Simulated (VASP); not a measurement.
# Ni (Fm-3m) in VASP: notebook, part 2 of 2

VASP 6.6.1. Earlier steps stand in the parts before.

**5. Single point, PBE**

This run uses another cell than the first one, of 10.84 Å³/atom, 0.980 times its volume.

INCAR reads:

```
  ALGO = Normal
  EDIFF = 1E-6
  ENCUT = 520
  GGA = PE
  ISIF = 2
  ISMEAR = -1
  LASPH = T
  LCHARG = T
  LELF = T
  LREAL = F
  LVHAR = T
  LWAVE = F
  NBANDS = 11
  NELM = 100
  PREC = Accurate
  SIGMA = 0.06122561905347299
```

KPOINTS reads:

```
k-points
0
Gamma
  53 53 53
```

POSCAR reads:

```
Ni
1.0
    0.0000000000      1.7564907485      1.7564907485
    1.7564907485      0.0000000000      1.7564907485
    1.7564907485      1.7564907485      0.0000000000
Ni
1
Direct
    0.0000000000      0.0000000000      0.0000000000
```

Potentials or basis: VASP PAW PBE potentials, release 64 (Ni).

Launch:

```console
$ cat potpaw_PBE.64/Ni/POTCAR > POTCAR
$ mpirun -np 1 vasp_std > vasp.out
```

OUTCAR:

```text
EDIFF = 1E-6
   ENCUT = 520
   GGA = PE
   ISIF = 2
   ISMEAR = -1
   LASPH = T
   LREAL = F
   NELM = 100
   PREC = Accurate

 ion  position               nearest neighbor table
   1  0.000  0.000  0.000-

  LATTYP: Found a face centered cubic cell.
 ALAT       =     3.5129814970

  Lattice vectors:

 A1 = (   0.0000000000,   1.7564907485,   1.7564907485)
 A2 = (   1.7564907485,   0.0000000000,   1.7564907485)
 A3 = (   1.7564907485,   1.7564907485,   0.0000000000)

Analysis of symmetry for initial positions (statically):
=====================================================================
 Subroutine PRICEL returns:
 Original cell was already a primitive cell.

 Routine SETGRP: Setting up the symmetry group for a
 face centered cubic supercell.

 Subroutine GETGRP returns: Found 48 space group operations
 (whereof 48 operations were pure point group operations)
 out of a pool of 48 trial point group operations.

The static configuration has the point symmetry O_h .

Analysis of symmetry for dynamics (positions and initial velocities):
=====================================================================
 Subroutine PRICEL returns:
 Original cell was already a primitive cell.

 Routine SETGRP: Setting up the symmetry group for a
 face centered cubic supercell.

 Subroutine GETGRP returns: Found 48 space group operations
 (whereof 48 operations were pure point group operations)
 out of a pool of 48 trial point group operations.

The dynamic configuration has the point symmetry O_h .

 Subroutine INISYM returns: Found 48 space group operations
 (whereof 48 operations are pure point group operations),
 and found     1 'primitive' translations

----------------------------------------------------------------------------------------

                                     Primitive cell

  volume of cell :      10.8385

  direct lattice vectors                    reciprocal lattice vectors
     0.000000000  1.756490749  1.756490749    -0.284658488  0.284658488  0.284658488
     1.756490749  0.000000000  1.756490749     0.284658488 -0.284658488  0.284658488
     1.756490749  1.756490749  0.000000000     0.284658488  0.284658488 -0.284658488

  length of vectors
     2.484053039  2.484053039  2.484053039     0.493042963  0.493042963  0.493042963

  position of ions in fractional coordinates (direct lattice)
     0.000000000  0.000000000  0.000000000

  ion indices of the primitive-cell ions
   primitive index   ion index
                 1           1

----------------------------------------------------------------------------------------

 KPOINTS: k-points

Automatic generation of k-mesh.
 Grid dimensions read from file:
 generate k-points for:   53   53   53

 Generating k-lattice:

  Cartesian coordinates                     Fractional coordinates (reciprocal lattice)
    -0.005370915  0.005370915  0.005370915     0.018867925  0.000000000  0.000000000
     0.005370915 -0.005370915  0.005370915     0.000000000  0.018867925  0.000000000
     0.005370915  0.005370915 -0.005370915     0.000000000  0.000000000  0.018867925

  Length of vectors
     0.009302697  0.009302697  0.009302697

  Shift w.r.t. Gamma in fractional coordinates (k-lattice)
     0.000000000  0.000000000  0.000000000

 Subroutine IBZKPT returns following result:
 ===========================================

 Found   3654 irreducible k-points:

 Following reciprocal coordinates:
            Coordinates               Weight
  0.000000  0.000000  0.000000      1.000000
  0.018868  0.000000  0.000000      8.000000
  0.037736  0.000000  0.000000      8.000000
  0.056604  0.000000  0.000000      8.000000
  0.075472  0.000000  0.000000      8.000000
  0.094340  0.000000  0.000000      8.000000
[... 16 lines left out ...]
  0.415094  0.000000  0.000000      8.000000
  0.433962  0.000000  0.000000      8.000000
 [... further k-points ...]
   k-points           NKPTS =   3654   k-points in BZ     NKDIM =   3654   number of bands    NBANDS=     11
   number of dos      NEDOS =    301   number of ions     NIONS =      1
   total plane-waves  NPLWV =   5832
   dimension x,y,z NGX =    18 NGY =   18 NGZ =   18
   dimension x,y,z NGXF=    36 NGYF=   36 NGZF=   36
   ions per type =               1
   NGX,Y,Z   is equivalent  to a cutoff of  12.05, 12.05, 12.05 a.u.
   NGXF,Y,Z  is equivalent  to a cutoff of  24.09, 24.09, 24.09 a.u.
 SYSTEM =  unknown system
   PREC   = accura    normal or accurate (medium, high low for compatibility)
   ISTART =      0    job   : 0-new  1-cont  2-samecut
   ICHARG =      2    charge: 1-file 2-atom 10-const
   ISPIN  =      1    spin polarized calculation?
   LNONCOLLINEAR =      F non collinear calculations
   LSORBIT =      F    spin-orbit coupling
   LASPH  =      T    aspherical Exc in radial PAW
   ENCUT  =  520.0 eV  38.22 Ry    6.18 a.u.   4.62  4.62  4.62*2*pi/ulx,y,z
   NELM   =    100;   NELMIN=  2; NELMDL= -5     # of ELM steps
   EDIFF  = 0.1E-05   stopping-criterion for ELM
   LREAL  =      F    real-space projection
   EDIFFG = 0.1E-04   stopping-criterion for IOM
   NSW    =      0    number of steps for IOM
   IBRION =     -1    ionic relax: 0-MD 1-quasi-New 2-CG
   NFREE  =      0    steps in history (QN), initial steepest desc. (CG)
   ISIF   =      2    stress and relaxation
   ISYM   =      2    0-nonsym 1-usesym 2-fastsym
   POTIM  = 0.5000    time-step for ionic-motion
   TEBEG  =    0.0;   TEEND  =   0.0 temperature during run
   PSTRESS=    0.0 pullay stress
   NELECT =      10.0000    total number of electrons
   NUPDOWN=      -1.0000    fix difference up-down
   EMIN   =  10.00;   EMAX   =-10.00  energy-range for DOS
   EFERMI =   0.00;   METHOD = LEGACY
   ISMEAR =    -1;   SIGMA  =   0.06  broadening in eV -4-tet -1-fermi 0-gaus
   EFERMI_NEDOS =   21; number of points for ismear=-14 and -15
   IALGO  =     38    algorithm
   IMIX   =      4    mixing-type and parameters
     AMIX     =   0.40;   BMIX     =  1.00
     AMIX_MAG =   1.60;   BMIX_MAG =  1.00
  volume/ion in A,a.u.               =      10.84        73.14
  Fermi-wavevector in a.u.,A,eV,Ry     =   1.593745  3.011742 34.559133  2.540025
  Thomas-Fermi vector in A             =   2.691928
   LORBIT       =      0    0 simple, 1 ext, 2 COOP (PROOUT), +10 PAW based schemes
   GGA     = PE    functional components
   LHFCALC =     F    Hartree Fock is set to
   AEXX    =    0.0000 exact exchange contribution
   IVDW    =     0    specifies the selected vdW correction
   LEPSILON=     F    determine dielectric tensor
   LRPA    =     F    only Hartree local field effects (RPA)
 non-spin polarized calculation
  energy-cutoff  :      520.00
  volume of cell :       10.84
 maximum number of plane-waves:       304
   NGX =  9   NGY =  9   NGZ =  9

 number of electron      10.0000013 magnetization

 Free energy of the ion-electron system (eV)
  ---------------------------------------------------
  ext. energy  EPLUGINS =         0.00000000
  ---------------------------------------------------
  free energy    TOTEN  =        -5.43520556 eV

  energy without entropy =       -5.39456981  energy(sigma->0) =       -5.41488768

 E-fermi :   9.2461     XC(G=0): -13.2764

 val. band max:        9.2455129309   @ k =  -0.3208   0.3774   0.1698
 cond. band min:       9.2461551778   @ k =  -0.1698   0.1887   0.0377
 fundamental gap:      0.0006422469
 Fermi energy:         9.2461282886

 k-point     1 :       0.0000    0.0000    0.0000
  band No.  band energies     occupation
      1       0.3761      2.00000
      2       7.3845      2.00000
      3       7.3845      2.00000
      4       7.3845      2.00000
      5       8.4867      1.99999
      6       8.4867      1.99999
      7      33.1050      0.00000
      8      37.0679      0.00000
      9      37.0679      0.00000
     10      37.0679      0.00000
     11      40.0841      0.00000

 k-point     2 :       0.0189    0.0000    0.0000
  band No.  band energies     occupation
      1       0.3901      2.00000
      2       7.3805      2.00000
      3       7.3878      2.00000
      4       7.3878      2.00000
      5       8.4852      1.99999
      6       8.4852      1.99999
      7      33.0729      0.00000
      8      36.7854      0.00000
      9      37.0308      0.00000
     10      37.0308      0.00000
     11      40.1376      0.00000
[... 295 lines left out ...]
 k-point    24 :       0.4340    0.0000    0.0000
  band No.  band energies     occupation
      1       4.7071      2.00000
      2       7.3645      2.00000
      3       7.3645      2.00000
      4       8.5107      1.99999
      5       9.1635      1.58797
      6       9.1635      1.58796
      7      16.3405      0.00000
      8      31.7401      0.00000
      9      34.2585      0.00000
     10      34.2585      0.00000
     11      37.3502      0.00000

 [... further k-points ...]
[... 5 lines left out ...]
  --------------------------------------------------------------------------------------
  -------------------------------------------------------------------------------------
  Total       -0.0012053     -0.0012053     -0.0012053     -0.0000000     -0.0000000     -0.0000000
  in kB       -0.1781774     -0.1781774     -0.1781774     -0.0000000     -0.0000000     -0.0000000
  external PRESSURE =      -0.1781774 kB  Pullay stress =       0.0000000 kB

 VOLUME and BASIS-vectors are now :
 -----------------------------------------------------------------------------
  energy-cutoff  :      520.00
  volume of cell :       10.84
      direct lattice vectors                 reciprocal lattice vectors
     0.000000000  1.756490749  1.756490749    -0.284658488  0.284658488  0.284658488
     1.756490749  0.000000000  1.756490749     0.284658488 -0.284658488  0.284658488
     1.756490749  1.756490749  0.000000000     0.284658488  0.284658488 -0.284658488

 POSITION                                       TOTAL-FORCE (eV/Angst)
 -----------------------------------------------------------------------------------
      0.00000      0.00000      0.00000        -0.000000      0.000000      0.000000
 -----------------------------------------------------------------------------------
    total drift:                                0.000000     -0.000000      0.000000

  FREE ENERGIE OF THE ION-ELECTRON SYSTEM (eV)
  ---------------------------------------------------
  free  energy   TOTEN  =        -5.4352055562 eV

  energy  without entropy=       -5.3945698097  energy(sigma->0) =       -5.41488768
```

Run time: 6.6 min. Hardware: 1 thread of AMD EPYC 9R45 (Zen 5), shared host; peak memory 0.46 GiB.

What came out:

```
Free energy            : -5.4352 eV
Pressure               : 0.0 GPa
Band gap on the k mesh : zero (band 5 reaches 9.41 eV, above the bottom of band 6 at 8.44 eV)
```

Caveat: the run has no spin polarisation.

**6. Summary**

```csv
cell,gap on the mesh (eV),pressure (GPa)
"a = 2.501 Å, angles 60.0°, 1 atom",none,-3.8
"a = 2.517 Å, angles 60.0°, 1 atom",none,-7.1
"a = 2.467 Å, angles 60.0°, 1 atom",none,4.2
"a = 2.484 Å, angles 60.0°, 1 atom",none,0.0
```

Alike in all rows: task single point; level PBE; potentials or basis VASP PAW PBE potentials, release 64 (Ni); no spin polarisation; k mesh 53 × 53 × 53; cutoff (eV) 520; smearing fermi-dirac 0.0612256 eV.

Caveats: the run has no spin polarisation.

Total energies depend on the potentials used, so only differences within one code and one set of settings carry meaning.
